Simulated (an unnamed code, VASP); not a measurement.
# Two plane-wave programs on TiO2

POSCAR

```
TiO2
1.0
   -2.0039919634      2.0039919634      4.3346705823
    2.0039919634     -2.0039919634      4.3346705823
    2.0039919634      2.0039919634     -4.3346705823
Ti O
2 4
Direct
    0.0000000000      0.0000000000      0.0000000000
    0.7500000000      0.2500000000      0.5000000000
    0.2061136456      0.2061136456      0.0000000000
    0.9561136456      0.4561136456      0.5000000000
    0.5438863544      0.0438863544      0.5000000000
    0.7938863544      0.7938863544      0.0000000000
```

INCAR.step1

```
SYSTEM = TiO2
PREC = Accurate
ENCUT = 520
ISMEAR = 0
SIGMA = 0.05
LREAL = .FALSE.
LASPH = .TRUE.
NELM = 150
LMAXMIX = 4
LDAU = .TRUE.
LDAUTYPE = 2
LDAUL = 2 -1
LDAUU = 4 0
LDAUJ = 0 0
NBANDS = 33
GGA = PE
ALGO = Normal
EDIFF = 1E-4
LWAVE = .TRUE.
LCHARG = .FALSE.
```

The input INCAR.step2:

```
SYSTEM = TiO2
PREC = Accurate
ENCUT = 520
EDIFF = 1E-7
ISMEAR = 0
SIGMA = 0.05
LREAL = .FALSE.
LASPH = .TRUE.
NELM = 150
ALGO = Normal
ISIF = 2
LWAVE = .FALSE.
LCHARG = .FALSE.
LMAXMIX = 4
LDAU = .TRUE.
LDAUTYPE = 2
LDAUL = 2 -1
LDAUU = 4 0
LDAUJ = 0 0
LDAUPRINT = 1
METAGGA = R2SCAN
LMIXTAU = .TRUE.
NBANDS = 33
ISTART = 1
```

KPOINTS

```
regular mesh
0
G
  10 10 10
  0 0 0
```

Input for the unnamed code:

```yaml
crystal:
  lattice:
    - [-2.0039919634, 2.0039919634, 4.3346705823]
    - [2.0039919634, -2.0039919634, 4.3346705823]
    - [2.0039919634, 2.0039919634, -4.3346705823]
  atoms:
    - { symbol: Ti, position: [0.0, 0.0, 0.0] }
    - { symbol: Ti, position: [0.75, 0.25, 0.5] }
    - { symbol: O, position: [0.2061136456, 0.2061136456, 0.0] }
    - { symbol: O, position: [0.9561136456, 0.4561136456, 0.5] }
    - { symbol: O, position: [0.5438863544, 0.0438863544, 0.5] }
    - { symbol: O, position: [0.7938863544, 0.7938863544, 0.0] }
basis:
  ecutwfc: 500
kpoints:
  mp_grid: { grid: [10, 10, 10] }
hamiltonian:
  xc: r2scan
  hubbard: { sites: [{ species: Ti, l: d, u_eff: 4.0 }] }
scf:
  occupations: { method: gaussian, width: 0.05 }
output:
  forces: true
  stress: true
  eigenvalues: true
```

Alike in both runs: task single point; functional r2SCAN; k mesh 10 × 10 × 10; occupations gaussian, width 0.05 eV; no spin polarisation; Hubbard terms Ti d U = 4.0 eV.

|  | VASP | unnamed code |
| --- | --- | --- |
| version | VASP 6.6.1 | unnamed code |
| potentials or method | VASP PAW PBE potentials, release 64 (Ti_sv, O) | scalar-relativistic, plane waves, PAW |
| plane-wave cutoff (eV) | 520 | 500 |
| valence electrons in the cell | 48 | 48 |

```csv
,VASP,unnamed code,unnamed code less VASP
gap on the k mesh at the Fermi level (eV),3.23,3.27,+0.039
least direct gap on the mesh (eV),3.43,3.45,+0.026
pressure (GPa),17.4,12.3,-5.05
"traceless stress, the component that is largest in VASP (GPa)",44.77,40.97,-3.802
rms of the force components (eV/Å),1.791,1.560,-0.2316
```

VASP's potentials were made for PBE, not for r2SCAN. The programs project onto different local orbitals, so the same U acts differently, and such runs can settle in different states. Atom by atom the forces differ by 0.232 eV/Å (rms over components).

Run times:

|  | unnamed code | VASP |
| --- | --- | --- |
| wall time | 31 s | not given |
| run on | 1 thread | 1 core |
| processor | Intel Xeon Platinum 8488C (Sapphire Rapids) | Intel Xeon 6975P-C |
| launch command | `dft run input.yaml --threads 1 --pin off --max-ram 2560MiB --backend cpu --events-out ev --progress --plain --runs-dir out` | `mpirun -np 1 vasp_std > vasp.out` |

Each run was timed once on a shared host, so it is rough. A run may also have computed things that aren't shown. The unnamed code was a development build. These times show the scale of the cost.
